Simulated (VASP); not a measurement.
Crystal: Hg.

```
Hg
1.0
    -1.85017    1.98365    2.11379
     1.85017   -1.98365    2.11379
     1.85017    1.98365   -2.11379
Hg
1
Direct
  0.00000 0.00000 0.00000
```

The cell was generated, and may not be a known phase.

| Item | Value |
| --- | --- |
| Program | VASP 6.6.1 |
| Task | relaxation of cell and atoms |
| Functional | PBE |
| Potentials or basis | VASP PAW PBE potentials, release 64 (Hg) |
| Cutoff | 500 eV |
| k mesh | 20 × 20 × 20 |
| Occupations | gaussian, width 0.1 eV |
| Spin | no spin polarisation |

At the start: pressure -0.3 GPa; volume 31.03 Å³/atom.

How do energy, volume and symmetry change on relaxing?

Over 22 steps the energy falls by 3.5 meV/atom and the volume is 29.43 Å³/atom (-5.2 %); space group Immm (No. 71, to 0.1 Å) before, Im-3m (No. 229, to 0.1 Å).

Step by step:
```tsv
step	energy change (eV)	largest force (eV/Å)	pressure (GPa)	volume (Å³)
1	0.0000	0.0000	-0.32	31.03
2	-0.0006	0.0000	-0.28	30.75
3	-0.0017	0.0000	-0.10	29.91
4	0.0000	0.0000	0.55	28.29
5	-0.0019	0.0000	0.01	29.59
6	-0.0019	0.0000	0.02	29.53
7	-0.0019	0.0000	0.03	29.49
8	-0.0020	0.0000	0.03	29.50
9	-0.0021	0.0000	0.03	29.52
10	-0.0022	0.0000	0.05	29.56
11	-0.0025	0.0000	0.04	29.61
12	-0.0022	0.0000	-0.02	29.64
13	-0.0025	0.0000	-0.04	29.64
14	-0.0026	0.0000	-0.01	29.63
15	-0.0028	0.0000	-0.06	29.61
16	-0.0028	0.0000	0.04	29.54
17	-0.0030	0.0000	-0.01	29.58
18	-0.0032	0.0000	0.01	29.49
19	-0.0034	0.0000	0.04	29.40
20	-0.0034	0.0000	-0.05	29.62
21	-0.0034	0.0000	-0.04	29.60
22	-0.0035	0.0000	0.00	29.43
```

Final structure:
```yaml
crystal:
  lattice:
    - [-1.94651, 1.94519, 1.94321]
    - [1.94651, -1.94519, 1.94321]
    - [1.94651, 1.94519, -1.94321]
  atoms:
    - { symbol: Hg, position: [0.00000, 0.00000, 0.00000] }
```

The PBE cell relaxation behind this took 48 min of wall time on one MPI rank of Intel Xeon Platinum 8488C (Sapphire Rapids). Launch command: `mpirun -np 1 vasp_std > vasp.out`. The host was shared with other jobs, which can slow a run.
